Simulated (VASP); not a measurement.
# GaSi20H9C23 in VASP: notebook

Aim: see how the results for GaSi20H9C23 move with the level of theory and the settings. Levels: PBE+D4, PBE. Tasks: single point.

All numbers are computed with VASP 6.6.1; they aren't measurements. Logs are shortened: lines on timing, memory, paths and dates and some standing lists are left out, and cuts for length are marked.

## (1) The cell of the first run

The cell holds a slab with vacuum, 53 atoms: a = 6.166 Å, b = 8.720 Å, c = 21.666 Å, α = 90.00°, β = 90.00°, γ = 90.00°.

## (2) Single point, PBE+D4

File INCAR:

```
SYSTEM = GaSi20H9C23
PREC = Accurate ; ENCUT = 520
EDIFF = 1E-6 ; ISMEAR = 0
SIGMA = 0.03 ; LREAL = Auto
LASPH = .TRUE. ; NELM = 120
ALGO = Normal ; ISIF = 2
LWAVE = .FALSE. ; LCHARG = .TRUE.
GGA = PE ; IVDW = 13
LELF = .TRUE. ; LVHAR = .TRUE.
NBANDS = 129 ; GGA_COMPAT = .FALSE.
NELMDL = -8
```

File KPOINTS:

```
Automatic mesh
0
G
  3 2 1
  0 0 0
```

File POSCAR:

```
GaSi20H9C23
1.0
    6.1659711319      0.0000000000      0.0000000000
    0.0000000000      8.7200000000      0.0000000000
    0.0000000000      0.0000000000     21.6659711319
Si C H Ga
20 23 9 1
Direct
    0.0000000000      0.0000000000      0.1153883200
    0.7500000000      0.2500000000      0.1865364200
    0.2500000000      0.2500000000      0.1865364200
    0.5000000000      0.0000000000      0.1153883200
    0.5004856500      0.0042655000      0.2568223300
    0.2523168000      0.2530022600      0.3307740500
    0.7481842300      0.2536380800      0.3305802300
    1.0005725600      0.0047329100      0.2564896200
    0.9998542900      0.0274337600      0.3864512400
    0.5010771500      0.0264816600      0.3881944200
    0.0000000000      0.5000000000      0.1153883200
    0.7500000000      0.7500000000      0.1865364200
    0.2500000000      0.7500000000      0.1865364200
    0.5000000000      0.5000000000      0.1153883200
    0.5005507900      0.5025180300      0.2581149100
    0.2518221900      0.7513913800      0.3295920900
    0.7513701000      0.7497326400      0.3308666100
    0.9990270300      0.5043167000      0.2563748400
    0.9948665500      0.5268706700      0.3871835600
    0.5071495700      0.5050692800      0.4017251800
    0.0000000000      0.3750000000      0.1865364200
    0.5000000000      0.3750000000      0.1865364200
    0.7500000000      0.1250000000      0.1153883200
    0.2500000000      0.1250000000      0.1153883200
    0.4995204300      0.3773564400      0.3298117300
    1.0009021700      0.3746916700      0.3283247300
    0.2506514400      0.1282541700      0.2580707300
    0.7503520200      0.1283861000      0.2580928600
    0.7510624600      0.1245588200      0.3988340000
    0.2498001200      0.1234603200      0.3991458800
    0.0000000000      0.8750000000      0.1865364200
    0.5000000000      0.8750000000      0.1865364200
    0.7500000000      0.6250000000      0.1153883200
    0.2500000000      0.6250000000      0.1153883200
    0.5012977700      0.8731843400      0.3291772600
    1.0012990900      0.8731250900      0.3280053000
    0.2501372600      0.6265294100      0.2584377600
    0.7492140800      0.6275197900      0.2578663400
    0.7513080900      0.6267205000      0.3998706400
    0.2504564500      0.6247475000      0.4005946900
    0.5030926600      0.4039089300      0.4785291200
    0.0314382200      0.6356681200      0.5466839800
    0.4562575500      0.8723623300      0.5067061600
    0.6406360600      0.3243734000      0.4818981600
    0.5201175300      0.4896673100      0.5156854700
    0.3538728000      0.3374997200      0.4851767300
    0.8908865300      0.7124685300      0.5501174600
    0.1093950600      0.6291286400      0.5921683500
   -0.0287117800      0.5218329400      0.5336220900
    0.5336660500      0.8409578100      0.5506659700
    0.5888004100      0.8698437100      0.4722612000
    0.3899327800      0.9882771400      0.5118456200
    0.2348244800      0.7173890600      0.4850482000
```

Potentials or basis: VASP PAW PBE potentials, release 64 (Si, C, H, Ga_d).

Run with:

```bash
cat potpaw_PBE.64/Si/POTCAR potpaw_PBE.64/C/POTCAR potpaw_PBE.64/H/POTCAR potpaw_PBE.64/Ga_d/POTCAR > POTCAR
mpirun -np 1 vasp_std > vasp.out
```

OUTCAR:

```text
SYSTEM = GaSi20H9C23
   PREC = Accurate
   ENCUT = 520
   EDIFF = 1E-6
   ISMEAR = 0
   LREAL = Auto
   LASPH = .TRUE.
   NELM = 120
   ISIF = 2
   GGA = PE
   IVDW = 13
   NELMDL = -8

 ion  position               nearest neighbor table
   1  0.000  0.000  0.115-  31 1.89  24 1.89  23 1.89   8 3.06  13 3.08   3 3.08   2 3.08  12 3.08
                             4 3.08   4 3.08
   2  0.750  0.250  0.187-  28 1.88  23 1.89  21 1.89  22 1.89   8 3.04   5 3.05   1 3.08   4 3.08
                            11 3.08  14 3.08   3 3.08   3 3.08  18 3.09  15 3.10   7 3.12
   3  0.250  0.250  0.187-  27 1.88  24 1.89  21 1.89  22 1.89   8 3.04   5 3.05   1 3.08   4 3.08
                            11 3.08  14 3.08   2 3.08   2 3.08  18 3.10  15 3.10   6 3.13
   4  0.500  0.000  0.115-  32 1.89  24 1.89  23 1.89   5 3.06  13 3.08   3 3.08   2 3.08  12 3.08
                             1 3.08   1 3.08
   5  0.500  0.004  0.257-  27 1.88  28 1.88  32 1.89  35 1.94  10 2.85   2 3.05   3 3.05   4 3.06
                             8 3.08   8 3.08  12 3.10   6 3.10   7 3.10  13 3.10  16 3.11  17 3.15
   6  0.252  0.253  0.331-  30 1.86  25 1.87  26 1.88  27 1.91   9 2.78  10 2.79   7 3.06  15 3.09
                             5 3.10   7 3.11  20 3.11   8 3.11  19 3.12   3 3.13  18 3.14
   7  0.748  0.254  0.331-  29 1.86  25 1.87  26 1.88  28 1.91   9 2.79  10 2.79   6 3.06  20 3.06
                            19 3.08  15 3.08   5 3.10   6 3.11   8 3.12   2 3.12  18 3.12
   8  0.001  0.005  0.256-  27 1.88  28 1.88  31 1.89  36 1.93   9 2.82   3 3.04   2 3.04   1 3.06
                             5 3.08   5 3.08  13 3.10  12 3.10   6 3.11   7 3.12  16 3.13  17 3.15
   9  1.000  0.027  0.386-  29 1.77  30 1.78  36 1.85   6 2.78   7 2.79   8 2.82  10 3.08  10 3.09
[... 42 lines left out ...]
  40  0.250  0.625  0.401-  19 1.82  16 1.89  20 1.90  53 2.00
  41  0.503  0.404  0.479-  46 1.10  44 1.10  45 1.10  20 1.88
  42  0.031  0.636  0.547-  49 1.10  47 1.10  48 1.10  53 1.97
  43  0.456  0.872  0.507-  52 1.10  50 1.10  51 1.11  53 1.98
  44  0.641  0.324  0.482-  41 1.10
  45  0.520  0.490  0.516-  41 1.10
  46  0.354  0.337  0.485-  41 1.10
  47  0.891  0.712  0.550-  42 1.10
  48  0.109  0.629  0.592-  42 1.10
  49  0.971  0.522  0.534-  42 1.10
  50  0.534  0.841  0.551-  43 1.10
  51  0.589  0.870  0.472-  43 1.11
  52  0.390  0.988  0.512-  43 1.10
  53  0.235  0.717  0.485-  42 1.97  43 1.98  40 2.00

  LATTYP: Found a simple orthorhombic cell.
 ALAT       =     6.1659711319
 B/A-ratio  =     1.4142135624
 C/A-ratio  =     3.5137970432

  Lattice vectors:

 A1 = (   6.1659711319,   0.0000000000,   0.0000000000)
 A2 = (   0.0000000000,   8.7200000000,   0.0000000000)
 A3 = (   0.0000000000,   0.0000000000,  21.6659711319)

Analysis of symmetry for initial positions (statically):
=====================================================================
 Subroutine PRICEL returns:
 Original cell was already a primitive cell.

 Routine SETGRP: Setting up the symmetry group for a
 simple orthorhombic supercell.

 Subroutine GETGRP returns: Found  1 space group operations
 (whereof  1 operations were pure point group operations)
 out of a pool of  8 trial point group operations.

The static configuration has the point symmetry C_1 .
[... 213 lines left out ...]
     AMIX     =   0.40;   BMIX     =  1.00
     AMIX_MAG =   1.60;   BMIX_MAG =  1.00
  volume/ion in A,a.u.               =      21.98       148.33
  Fermi-wavevector in a.u.,A,eV,Ry     =   0.900693  1.702063 11.037693  0.811248
  Thomas-Fermi vector in A             =   2.023682
   LORBIT       =      0    0 simple, 1 ext, 2 COOP (PROOUT), +10 PAW based schemes
   GGA     = PE    functional components
   LHFCALC =     F    Hartree Fock is set to
   AEXX    =    0.0000 exact exchange contribution
   IVDW    =    13    specifies the selected vdW correction
   LEPSILON=     F    determine dielectric tensor
   LRPA    =     F    only Hartree local field effects (RPA)
 non-spin polarized calculation
 Gauss-broadening in eV      SIGMA  =   0.03
  energy-cutoff  :      520.00
  volume of cell :     1164.92
 maximum number of plane-waves:     31480
 NGX is ok and might be reduce to    48
   NGX = 23   NGY = 33   NGZ = 81

 number of electron     193.9999984 magnetization

 Free energy of the ion-electron system (eV)
  ---------------------------------------------------
  ext. energy  EPLUGINS =         0.00000000
  ---------------------------------------------------
  free energy    TOTEN  =      -343.41242879 eV

  energy without entropy =     -343.40698264  energy(sigma->0) =     -343.40970571

 E-fermi :   0.6079     XC(G=0):  -5.6324

 val. band max:        0.5943406650   @ k =   0.0000   0.5000   0.0000
 cond. band min:       0.6186370856   @ k =   0.0000   0.0000   0.0000
 fundamental gap:      0.0242964206
 Fermi energy:         0.6078811136

 k-point     1 :       0.0000    0.0000    0.0000
  band No.  band energies     occupation
      1     -15.2471      2.00000
      2     -14.2010      2.00000
      3     -14.0376      2.00000
      4     -13.9596      2.00000
      5     -13.9177      2.00000
      6     -13.9106      2.00000
[... 437 lines left out ...]
    108       3.9474      0.00000
    109       4.1014      0.00000
 [bands above 109 left out]

------------------------ aborting loop because EDIFF is reached ----------------------------------------

  DFT-D4 for vdW energy calculation

  Edisp (eV):  -11.62153

  FORCE on cell =-STRESS in cart. coord.  units (eV):
  Direction    XX          YY          ZZ          XY          YZ          ZX
  --------------------------------------------------------------------------------------
  -------------------------------------------------------------------------------------
  Total      -2.95320   -11.22565    -6.07509     0.07024    -6.38783    -0.02239
  in kB      -4.06170   -15.43924    -8.35539     0.09661    -8.78552    -0.03080
  external pressure =       -9.29 kB  Pullay stress =        0.00 kB

 VOLUME and BASIS-vectors are now :
 -----------------------------------------------------------------------------
  energy-cutoff  :      520.00
  volume of cell :     1164.92
      direct lattice vectors                 reciprocal lattice vectors
     6.165971132  0.000000000  0.000000000     0.162180454  0.000000000  0.000000000
     0.000000000  8.720000000  0.000000000     0.000000000  0.114678899  0.000000000
     0.000000000  0.000000000 21.665971132     0.000000000  0.000000000  0.046155328

 POSITION                                       TOTAL-FORCE (eV/Angst)
 -----------------------------------------------------------------------------------
      0.00000      0.00000      2.50000         0.017007      2.838799      1.462410
      4.62448      2.18000      4.04149        -0.050327     -0.211412     -0.760665
      1.54149      2.18000      4.04149         0.073484     -0.215102     -0.730987
      3.08299      0.00000      2.50000         0.008800      2.847921      1.442904
      3.08598      0.03720      5.56431        -0.000488      0.007280      0.056470
      1.55578      2.20618      7.16654         0.001333      0.010187      0.008591
[... 45 lines left out ...]
      2.40431      8.61778     11.08963        -0.015374      0.038326      0.010025
      1.44792      6.25563     10.50904        -0.002923      0.013470     -0.005473
 -----------------------------------------------------------------------------------
    total drift:                               -0.012004      0.004659      0.009477

  FREE ENERGIE OF THE ION-ELECTRON SYSTEM (eV)
  ---------------------------------------------------
  free  energy   TOTEN  =      -355.0339549199 eV

  energy  without entropy=     -355.0285087711  energy(sigma->0) =     -355.03123185
```

It took 66 min on 1 thread of Intel Xeon 8259CL, shared host; peak memory 1.3 GiB.

Results:

```
Free energy                : -355.0340 eV
Largest force              : 3.275 eV/Å
Band gap on the k mesh     : 0.02 eV (least direct gap 0.05 eV)
Dispersion energy per atom : -0.219 eV
```

Forces on the atoms (eV/Å):
```
Si   0.017  2.839  1.462
Si  -0.050 -0.211 -0.761
Si   0.073 -0.215 -0.731
Si   0.009  2.848  1.443
Si   0.000  0.007  0.056
Si   0.001  0.010  0.009
Si   0.000  0.009  0.008
Si   0.001  0.006  0.056
Si  -0.001  0.006 -0.003
Si  -0.001  0.007 -0.011
Si  -0.038  2.892  1.500
Si  -0.052 -0.325 -0.709
Si   0.020 -0.344 -0.691
Si   0.049  2.880  1.559
Si  -0.001  0.008  0.069
Si   0.001  0.010 -0.008
Si   0.001  0.005  0.016
Si   0.001  0.007  0.059
Si  -0.006  0.009 -0.007
Si   0.015  0.011  0.015
C   -0.001 -0.815 -0.396
C   -0.009 -0.742 -0.290
C    0.000 -1.838 -0.515
C   -0.030 -1.823 -0.524
C   -0.002 -0.013 -0.002
C    0.002 -0.019  0.015
C   -0.001 -0.011 -0.003
C   -0.002 -0.007 -0.003
C    0.000 -0.007 -0.014
C    0.000 -0.008 -0.013
C    0.020 -0.768 -0.327
C    0.007 -0.769 -0.263
C    0.003 -1.833 -0.544
C   -0.012 -1.762 -0.463
C   -0.006 -0.018  0.021
C    0.001 -0.018  0.015
C    0.000 -0.001  0.004
C    0.000 -0.004 -0.004
C   -0.011  0.001 -0.010
C    0.005 -0.010 -0.005
C   -0.003  0.007 -0.043
C    0.021  0.002 -0.032
C   -0.024 -0.043 -0.040
H    0.017 -0.014  0.010
H    0.002  0.019  0.026
H   -0.020 -0.014  0.012
H   -0.022  0.018  0.005
H    0.010  0.001  0.019
H   -0.012 -0.022  0.003
H    0.014 -0.013  0.044
H    0.033  0.010 -0.016
H   -0.015  0.038  0.010
Ga  -0.003  0.013 -0.005
```

Levels at points of the mesh, in eV from the valence-band top:
```
           k point  band 93  band 94  band 95  band 96  band 97  band 98  band 99  band 100  band 101  band 102
(0.00, 0.00, 0.00)    -0.62    -0.49    -0.46    -0.13    -0.02     0.02     0.25      0.50      0.62      1.10
(0.00, 0.50, 0.00)    -0.71    -0.42    -0.38    -0.07     0.00     0.22     0.30      0.77      0.98      1.00
```

## (3) Single point, PBE

File INCAR:

```
SYSTEM = GaSi20H9C23
  ALGO = Normal
  EDIFF = 1E-6
  ENCUT = 520
  GGA = PE
  GGA_COMPAT = .False.
  ISIF = 2
  ISMEAR = 0
  LASPH = .True.
  LCHARG = .True.
  LELF = .True.
  LREAL = Auto
  LVHAR = .True.
  LWAVE = .False.
  NBANDS = 129
  NELM = 120
  NELMDL = -8
  PREC = Accurate
  SIGMA = 0.03
```

File KPOINTS:

```
k-points
0
Gamma
  3 2 1
  0 0 0
```

File POSCAR:

```
GaSi20H9C23
1.0
    6.1659711319      0.0000000000      0.0000000000
    0.0000000000      8.7200000000      0.0000000000
    0.0000000000      0.0000000000     21.6659711319
Si C H Ga
20 23 9 1
Direct
    0.0000000000      0.0000000000      0.1153883200
    0.7500000000      0.2500000000      0.1865364200
    0.2500000000      0.2500000000      0.1865364200
    0.5000000000      0.0000000000      0.1153883200
    0.5004856400      0.0042654900      0.2568223300
    0.2523168000      0.2530022400      0.3307740600
    0.7481842200      0.2536380700      0.3305802300
    1.0005725500      0.0047329100      0.2564896300
    0.9998542800      0.0274337600      0.3864512500
    0.5010771600      0.0264816300      0.3881944500
    0.0000000000      0.5000000000      0.1153883200
    0.7500000000      0.7500000000      0.1865364200
    0.2500000000      0.7500000000      0.1865364200
    0.5000000000      0.5000000000      0.1153883200
    0.5005507800      0.5025180200      0.2581149200
    0.2518221900      0.7513913800      0.3295921000
    0.7513701200      0.7497326300      0.3308666200
    0.9990270300      0.5043166900      0.2563748500
    0.9948665400      0.5268706300      0.3871835700
    0.5071496200      0.5050692100      0.4017252100
    0.0000000000      0.3750000000      0.1865364200
    0.5000000000      0.3750000000      0.1865364200
    0.7500000000      0.1250000000      0.1153883200
    0.2500000000      0.1250000000      0.1153883200
    0.4995204200      0.3773564500      0.3298117400
    1.0009021800      0.3746916600      0.3283247400
    0.2506514400      0.1282541700      0.2580707400
    0.7503520100      0.1283861000      0.2580928700
    0.7510624600      0.1245588300      0.3988340100
    0.2498001200      0.1234602900      0.3991459000
    0.0000000000      0.8750000000      0.1865364200
    0.5000000000      0.8750000000      0.1865364200
    0.7500000000      0.6250000000      0.1153883200
    0.2500000000      0.6250000000      0.1153883200
    0.5012977800      0.8731843300      0.3291772600
    1.0012991000      0.8731250900      0.3280053100
    0.2501372600      0.6265294100      0.2584377700
    0.7492140800      0.6275197900      0.2578663500
    0.7513081100      0.6267204800      0.3998706600
    0.2504564600      0.6247474500      0.4005947000
    0.5030927100      0.4039088000      0.4785291300
    0.0314379800      0.6356683000      0.5466839200
    0.4562576100      0.8723628000      0.5067058200
    0.6406361800      0.3243733400      0.4818981900
    0.5201173900      0.4896671600      0.5156854900
    0.3538729000      0.3374995100      0.4851767100
    0.8908862900      0.7124688200      0.5501172800
    0.1093946800      0.6291291500      0.5921683400
   -0.0287120400      0.5218330300      0.5336221600
    0.5336666500      0.8409583500      0.5506655500
    0.5888003500      0.8698442100      0.4722607900
    0.3899327300      0.9882775900      0.5118453200
    0.2348247300      0.7173889100      0.4850482100
```

Potentials or basis: VASP PAW PBE potentials, release 64 (Si, C, H, Ga_d).

Run with:

```bash
cat potpaw_PBE.64/Si/POTCAR potpaw_PBE.64/C/POTCAR potpaw_PBE.64/H/POTCAR potpaw_PBE.64/Ga_d/POTCAR > POTCAR
mpirun -np 1 vasp_std > vasp.out
```

Wall time 61 min (1 thread of Intel Xeon 8259CL, shared host); peak memory 1.3 GiB.

It converged, with:

```yaml
Free_energy: -343.4124 eV
Largest_force: 3.343 eV/Å
Band_gap_on_the_k_mesh: 0.02 eV (least direct gap 0.05 eV)
```

Forces on the atoms (eV/Å):
```
Si   0.017  2.842  1.554
Si  -0.061 -0.202 -0.973
Si   0.084 -0.206 -0.943
Si   0.009  2.851  1.542
Si   0.000 -0.003 -0.013
Si  -0.003 -0.007  0.053
Si   0.004 -0.005  0.057
Si   0.001 -0.001 -0.013
Si  -0.002  0.014  0.070
Si  -0.001  0.008  0.069
Si  -0.038  2.895  1.588
Si  -0.062 -0.332 -0.921
Si   0.030 -0.353 -0.901
Si   0.049  2.884  1.689
Si   0.000  0.000 -0.020
Si  -0.008 -0.002  0.049
Si   0.008  0.000  0.049
Si   0.000  0.000 -0.013
Si   0.003  0.013  0.062
Si  -0.002 -0.002  0.096
C   -0.001 -0.803 -0.448
C   -0.009 -0.727 -0.341
C    0.000 -1.854 -0.593
C   -0.029 -1.840 -0.602
C    0.000 -0.003  0.029
C    0.000 -0.013  0.032
C   -0.001 -0.002  0.002
C   -0.002  0.001  0.003
C    0.006 -0.005  0.049
C   -0.006 -0.004  0.048
C    0.020 -0.756 -0.378
C    0.007 -0.757 -0.314
C    0.000 -1.850 -0.622
C   -0.009 -1.779 -0.542
C   -0.003 -0.002  0.031
C   -0.002 -0.007  0.031
C    0.000  0.007 -0.001
C    0.001  0.005 -0.001
C   -0.008 -0.003  0.036
C    0.008 -0.009  0.042
C   -0.001 -0.003  0.031
C    0.014 -0.002  0.029
C   -0.016 -0.019  0.024
H    0.013 -0.012  0.029
H    0.001  0.010  0.036
H   -0.014 -0.012  0.030
H   -0.014  0.016  0.020
H    0.007  0.001  0.026
H   -0.008 -0.018  0.021
H    0.011 -0.007  0.054
H    0.024  0.016  0.008
H   -0.014  0.034  0.027
Ga  -0.003  0.003  0.121
```

Levels at points of the mesh, in eV from the valence-band top:
```
           k point  band 94  band 95  band 96  band 97  band 98  band 99  band 100  band 101
(0.00, 0.00, 0.00)    -0.49    -0.46    -0.13    -0.02     0.02     0.25      0.50      0.62
(0.00, 0.50, 0.00)    -0.42    -0.38    -0.07     0.00     0.22     0.30      0.77      0.98
```
